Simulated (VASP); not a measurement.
# P in VASP: further runs

The runs below take P through single point, with PBE.

Everything below comes from runs of VASP 6.6.1. Logs are shortened: lines on timing, memory, paths and dates and some standing lists are left out, and cuts for length are marked.

**1. The cell of the first run**

The cell holds a slab with vacuum, 2 atoms: a = 4.315 Å, b = 4.315 Å, c = 16.000 Å, α = 90.00°, β = 90.00°, γ = 120.00°.

**2. Single point, PBE (plane stretched by 1.1)**

Input file INCAR:

```
SYSTEM = P
PREC     = Accurate       ! precision mode
ENCUT    = 400            ! plane-wave cutoff, eV
EDIFF    = 1E-6           ! SCF threshold, eV
ISMEAR   = -1             ! smearing method
SIGMA    = 0.03           ! smearing width, eV
LREAL    = .FALSE.        ! projectors in reciprocal space
LASPH    = .TRUE.         ! aspherical terms in the spheres
NELM     = 120            ! most SCF steps
ALGO     = Normal         ! electronic algorithm
ISIF     = 2              ! what is computed and relaxed
LWAVE    = .FALSE.        ! write WAVECAR
LCHARG   = .FALSE.        ! write CHGCAR
LDIPOL   = .TRUE.       
IDIPOL   = 3            
DIPOL    = 0.5 0.5 0.500
GGA      = PE             ! functional
NBANDS   = 12             ! bands
GGA_COMPAT= .FALSE.      
NELMDL   = -8
```

Input file KPOINTS:

```
Automatic mesh
0
G
  12 12 1
  0 0 0
```

Input file POSCAR:

```
P
1.0
    4.3148090022      0.0000000000      0.0000000000
   -2.1574045011      3.7367342084      0.0000000000
    0.0000000000      0.0000000000     16.0000000000
P
2
Direct
    0.3333333333      0.6666666667      0.5000000000
    0.6666666667      0.3333333333      0.5000000000
```

Potentials or basis: VASP PAW PBE potentials, release 64 (P).

Run with:

```bash
> cat potpaw_PBE.64/P/POTCAR > POTCAR
> mpirun -np 1 vasp_std > vasp.out
```

OUTCAR:

```text
SYSTEM = P
   PREC = Accurate
   ENCUT = 400
   EDIFF = 1E-6
   ISMEAR = -1
   LREAL = .FALSE.
   LASPH = .TRUE.
   NELM = 120
   ISIF = 2
   GGA = PE
   NELMDL = -8

 ion  position               nearest neighbor table
   1  0.333  0.667  0.500-   2 2.49   2 2.49   2 2.49
   2  0.667  0.333  0.500-   1 2.49   1 2.49   1 2.49

  LATTYP: Found a hexagonal cell.
 ALAT       =     4.3148090022
 C/A-ratio  =     3.7081595018

  Lattice vectors:

 A1 = (   4.3148090022,   0.0000000000,   0.0000000000)
 A2 = (  -2.1574045011,   3.7367342084,   0.0000000000)
 A3 = (   0.0000000000,   0.0000000000,  16.0000000000)

Analysis of symmetry for initial positions (statically):
=====================================================================
 Subroutine PRICEL returns:
 Original cell was already a primitive cell.

 Routine SETGRP: Setting up the symmetry group for a
 hexagonal supercell.

 Subroutine GETGRP returns: Found 24 space group operations
 (whereof 24 operations were pure point group operations)
 out of a pool of 24 trial point group operations.

The static configuration has the point symmetry D_6h.

Analysis of symmetry for dynamics (positions and initial velocities):
=====================================================================
 Subroutine PRICEL returns:
 Original cell was already a primitive cell.

 Routine SETGRP: Setting up the symmetry group for a
 hexagonal supercell.

 Subroutine GETGRP returns: Found 24 space group operations
 (whereof 24 operations were pure point group operations)
 out of a pool of 24 trial point group operations.

The dynamic configuration has the point symmetry D_6h.

 Subroutine INISYM returns: Found 24 space group operations
 (whereof 24 operations are pure point group operations),
 and found     1 'primitive' translations

----------------------------------------------------------------------------------------

                                     Primitive cell

  volume of cell :     257.9727

  direct lattice vectors                    reciprocal lattice vectors
     4.314809002  0.000000000  0.000000000     0.231759969  0.133806680  0.000000000
    -2.157404501  3.736734208  0.000000000     0.000000000  0.267613361  0.000000000
     0.000000000  0.000000000 16.000000000     0.000000000  0.000000000  0.062500000

  length of vectors
     4.314809002  4.314809002 16.000000000     0.267613361  0.267613361  0.062500000

  position of ions in fractional coordinates (direct lattice)
     0.333333333  0.666666667  0.500000000
     0.666666667  0.333333333  0.500000000

  ion indices of the primitive-cell ions
   primitive index   ion index
                 1           1
                 2           2

----------------------------------------------------------------------------------------

 KPOINTS: Automatic mesh

Automatic generation of k-mesh.
 Grid dimensions read from file:
 generate k-points for:   12   12    1

 Generating k-lattice:

  Cartesian coordinates                     Fractional coordinates (reciprocal lattice)
     0.019313331  0.011150557  0.000000000     0.083333333  0.000000000  0.000000000
     0.000000000  0.022301113  0.000000000     0.000000000  0.083333333  0.000000000
     0.000000000  0.000000000  0.062500000     0.000000000  0.000000000  1.000000000

  Length of vectors
     0.022301113  0.022301113  0.062500000

  Shift w.r.t. Gamma in fractional coordinates (k-lattice)
     0.000000000  0.000000000  0.000000000

 Subroutine IBZKPT returns following result:
 ===========================================

 Found     19 irreducible k-points:

 Following reciprocal coordinates:
            Coordinates               Weight
  0.000000  0.000000  0.000000      1.000000
  0.083333 -0.000000  0.000000      6.000000
  0.166667 -0.000000  0.000000      6.000000
  0.250000  0.000000  0.000000      6.000000
  0.333333  0.000000  0.000000      6.000000
  0.416667  0.000000  0.000000      6.000000
[... 11 lines left out ...]
  0.333333  0.250000  0.000000     12.000000
  0.333333  0.333333  0.000000      2.000000
   k-points           NKPTS =     19   k-points in BZ     NKDIM =     19   number of bands    NBANDS=     12
   number of dos      NEDOS =    301   number of ions     NIONS =      2
   total plane-waves  NPLWV =  84672
   dimension x,y,z NGX =    28 NGY =   28 NGZ =  108
   dimension x,y,z NGXF=    56 NGYF=   56 NGZF=  216
   ions per type =               2
   NGX,Y,Z   is equivalent  to a cutoff of  10.79, 10.79, 11.22 a.u.
   NGXF,Y,Z  is equivalent  to a cutoff of  21.58, 21.58, 22.44 a.u.
 SYSTEM =  P
   PREC   = accura    normal or accurate (medium, high low for compatibility)
   ISTART =      0    job   : 0-new  1-cont  2-samecut
   ICHARG =      2    charge: 1-file 2-atom 10-const
   ISPIN  =      1    spin polarized calculation?
   LNONCOLLINEAR =      F non collinear calculations
   LSORBIT =      F    spin-orbit coupling
   LASPH  =      T    aspherical Exc in radial PAW
   ENCUT  =  400.0 eV  29.40 Ry    5.42 a.u.   7.04  7.04 26.09*2*pi/ulx,y,z
   NELM   =    120;   NELMIN=  2; NELMDL= -8     # of ELM steps
   EDIFF  = 0.1E-05   stopping-criterion for ELM
   LREAL  =      F    real-space projection
   EDIFFG = 0.1E-04   stopping-criterion for IOM
   NSW    =      0    number of steps for IOM
   IBRION =     -1    ionic relax: 0-MD 1-quasi-New 2-CG
   NFREE  =      0    steps in history (QN), initial steepest desc. (CG)
   ISIF   =      2    stress and relaxation
   ISYM   =      2    0-nonsym 1-usesym 2-fastsym
   POTIM  = 0.5000    time-step for ionic-motion
   TEBEG  =    0.0;   TEEND  =   0.0 temperature during run
   PSTRESS=    0.0 pullay stress
   NELECT =      10.0000    total number of electrons
   NUPDOWN=      -1.0000    fix difference up-down
   EMIN   =  10.00;   EMAX   =-10.00  energy-range for DOS
   EFERMI =   0.00;   METHOD = LEGACY
   ISMEAR =    -1;   SIGMA  =   0.03  broadening in eV -4-tet -1-fermi 0-gaus
   EFERMI_NEDOS =   21; number of points for ismear=-14 and -15
   IALGO  =     38    algorithm
   IMIX   =      4    mixing-type and parameters
     AMIX     =   0.40;   BMIX     =  1.00
     AMIX_MAG =   1.60;   BMIX_MAG =  1.00
  volume/ion in A,a.u.               =     128.99       870.44
  Fermi-wavevector in a.u.,A,eV,Ry     =   0.554052  1.047006  4.176624  0.306973
  Thomas-Fermi vector in A             =   1.587190
   LORBIT       =      0    0 simple, 1 ext, 2 COOP (PROOUT), +10 PAW based schemes
   GGA     = PE    functional components
   LHFCALC =     F    Hartree Fock is set to
   AEXX    =    0.0000 exact exchange contribution
   IVDW    =     0    specifies the selected vdW correction
   LEPSILON=     F    determine dielectric tensor
   LRPA    =     F    only Hartree local field effects (RPA)
 non-spin polarized calculation
  energy-cutoff  :      400.00
  volume of cell :      257.97
 maximum number of plane-waves:      4719
   NGX = 15   NGY = 15   NGZ = 53

 number of electron      10.0000003 magnetization

 dipolmoment           0.000000      0.000000      0.000000 electrons x Angstroem

 Free energy of the ion-electron system (eV)
  ---------------------------------------------------
  ext. energy  EPLUGINS =         0.00000000
  ---------------------------------------------------
  free energy    TOTEN  =        -8.78556000 eV

  energy without entropy =       -8.78046566  energy(sigma->0) =       -8.78301283

 E-fermi :  -3.5811     XC(G=0):  -2.3948

 val. band max:       -3.6234949798   @ k =   0.4167   0.1667   0.0000
 cond. band min:      -3.5388408438   @ k =   0.5000   0.0000   0.0000
 fundamental gap:      0.0846541360
 Fermi energy:        -3.5810696864

 k-point     1 :       0.0000    0.0000    0.0000
  band No.  band energies     occupation
      1     -15.6604      2.00000
      2      -8.7516      2.00000
      3      -6.5534      2.00000
      4      -6.5534      2.00000
      5      -6.2535      2.00000
      6      -1.9949      0.00000
      7      -1.9949      0.00000
      8      -1.0789      0.00000
      9       0.5237      0.00000
     10       1.5728      0.00000
     11       2.0066      0.00000
     12       3.8111      0.00000

 k-point     2 :       0.0833   -0.0000    0.0000
  band No.  band energies     occupation
      1     -15.6047      2.00000
      2      -9.1739      2.00000
      3      -6.6266      2.00000
      4      -6.2001      2.00000
      5      -6.1599      2.00000
      6      -2.0003      0.00000
      7      -1.8077      0.00000
      8      -1.2273      0.00000
      9       0.6002      0.00000
     10       1.6415      0.00000
     11       2.0814      0.00000
     12       3.8702      0.00000

 k-point     3 :       0.1667   -0.0000    0.0000
  band No.  band energies     occupation
      1     -15.4396      2.00000
      2      -9.9973      2.00000
      3      -6.8077      2.00000
      4      -6.0423      2.00000
      5      -5.4762      2.00000
      6      -1.9122      0.00000
      7      -1.6247      0.00000
      8      -1.2893      0.00000
      9       0.8238      0.00000
     10       1.8445      0.00000
     11       2.3042      0.00000
     12       4.0197      0.00000
[... 211 lines left out ...]
 k-point    18 :       0.3333    0.2500    0.0000
  band No.  band energies     occupation
      1     -13.8996      2.00000
      2     -13.0183      2.00000
      3      -8.0840      2.00000
      4      -4.6085      2.00000
      5      -3.8443      1.99969
      6      -2.7347      0.00000
      7      -1.2068      0.00000
      8       1.9244      0.00000
      9       2.1188      0.00000
     10       3.0083      0.00000
     11       3.3214      0.00000
     12       4.1973      0.00000

 k-point    19 :       0.3333    0.3333    0.0000
  band No.  band energies     occupation
      1     -13.4734      2.00000
      2     -13.4734      2.00000
      3      -8.1860      2.00000
      4      -4.2334      2.00000
      5      -4.2334      2.00000
      6      -1.8484      0.00000
      7      -1.8484      0.00000
      8       1.7911      0.00000
      9       1.7926      0.00000
     10       3.3510      0.00000
     11       3.8196      0.00000
     12       3.8196      0.00000

------------------------ aborting loop because EDIFF is reached ----------------------------------------

 vacuum level on the upper side and lower side of the slab       (xc-potential included)        -0.109        -0.109

  FORCE on cell =-STRESS in cart. coord.  units (eV):
  Direction    XX          YY          ZZ          XY          YZ          ZX
  --------------------------------------------------------------------------------------
  -------------------------------------------------------------------------------------
  Total       -4.2758444     -4.2758444     -0.0015191      0.0000000      0.0000000      0.0000000
  in kB      -26.5557585    -26.5557585     -0.0094349      0.0000000      0.0000000      0.0000000
  external PRESSURE =     -17.7069840 kB  Pullay stress =       0.0000000 kB

 VOLUME and BASIS-vectors are now :
 -----------------------------------------------------------------------------
  energy-cutoff  :      400.00
  volume of cell :      257.97
      direct lattice vectors                 reciprocal lattice vectors
     4.314809002  0.000000000  0.000000000     0.231759969  0.133806680  0.000000000
    -2.157404501  3.736734208  0.000000000     0.000000000  0.267613361  0.000000000
     0.000000000  0.000000000 16.000000000     0.000000000  0.000000000  0.062500000

 POSITION                                       TOTAL-FORCE (eV/Angst)
 -----------------------------------------------------------------------------------
     -0.00000      2.49116      8.00000        -0.000000      0.000000     -0.000000
      2.15740      1.24558      8.00000         0.000000      0.000000      0.000000
 -----------------------------------------------------------------------------------
    total drift:                               -0.000000      0.000000     -0.000000

  FREE ENERGIE OF THE ION-ELECTRON SYSTEM (eV)
  ---------------------------------------------------
  free  energy   TOTEN  =        -8.7855600049 eV

  energy  without entropy=       -8.7804656560  energy(sigma->0) =       -8.78301283

 vacuum level on the upper side and lower side of the slab         1.599         1.599
```

Wall time 50 s (1 thread of Intel Xeon 8481C, shared host); peak memory 0.27 GiB.

Results:

```yaml
Free_energy: -8.7856 eV
Band_gap_on_the_k_mesh: zero (bands 5 and 6 overlap by 0.19 eV)
```

Levels at points of the mesh, in eV from the Fermi level:
```
           k point  band 3  band 4  band 5  band 6  band 7  band 8
(0.00, 0.00, 0.00)   -2.97   -2.97   -2.67    1.59    1.59    2.50
(0.50, 0.00, 0.00)   -3.79   -1.34   -1.15    0.04    4.28    5.18
```

Caveat: the cell differs from its parent crystal (plane stretched by 1.1).

**3. Single point, PBE (plane stretched by 0.97)**

Input file INCAR:

```
  PREC = Accurate
  ENCUT = 400
  EDIFF = 1E-6
  ISMEAR = -1
  SIGMA = 0.03
  LREAL = False
  LASPH = True
  NELM = 120
  ALGO = Normal
  ISIF = 2
  LWAVE = False
  LCHARG = True
  LDIPOL = True
  IDIPOL = 3
  DIPOL = 0.5 0.5 0.500
  GGA = PE
  LELF = True
  LVHAR = True
  LVACPOTAV = True
  NBANDS = 12
  GGA_COMPAT = False
  NELMDL = -8
```

Input file KPOINTS:

```
Automatic mesh
0
Gamma
  12 12 1
```

Input file POSCAR:

```
P
1.0
    3.8048770292      0.0000000000      0.0000000000
   -1.9024385146      3.2951201656      0.0000000000
    0.0000000000      0.0000000000     16.0000000000
P
2
Direct
    0.3333333333      0.6666666667      0.5000000000
    0.6666666667      0.3333333333      0.5000000000
```

Potentials or basis: VASP PAW PBE potentials, release 64 (P).

Run with:

```bash
> cat potpaw_PBE.64/P/POTCAR > POTCAR
> mpirun -np 1 vasp_std > vasp.out
```

It took 82 s on 1 thread of Intel Xeon (Emerald Rapids), shared host; peak memory 0.26 GiB.

The run converged. Its results:

| Quantity | Value |
| --- | --- |
| Free energy | -9.2715 eV |
| Band gap on the k mesh | zero (bands 5 and 6 overlap by 0.91 eV) |

Levels at points of the mesh, in eV from the Fermi level:
| k point | band 2 | band 3 | band 4 | band 5 | band 6 | band 7 | band 8 | band 9 |
| --- | --- | --- | --- | --- | --- | --- | --- | --- |
| (0.00, 0.00, 0.00) | -4.25 | -4.25 | -4.24 | -2.89 | 1.20 | 1.20 | 3.47 | 3.99 |
| (0.50, 0.00, 0.00) | -10.46 | -5.42 | -2.27 | -1.25 | -0.41 | 5.98 | 6.66 | 7.10 |

Caveat: the cell differs from its parent crystal (plane stretched by 0.97).

The gap in the log of VASP goes by the Fermi energy; the results here count the filled bands.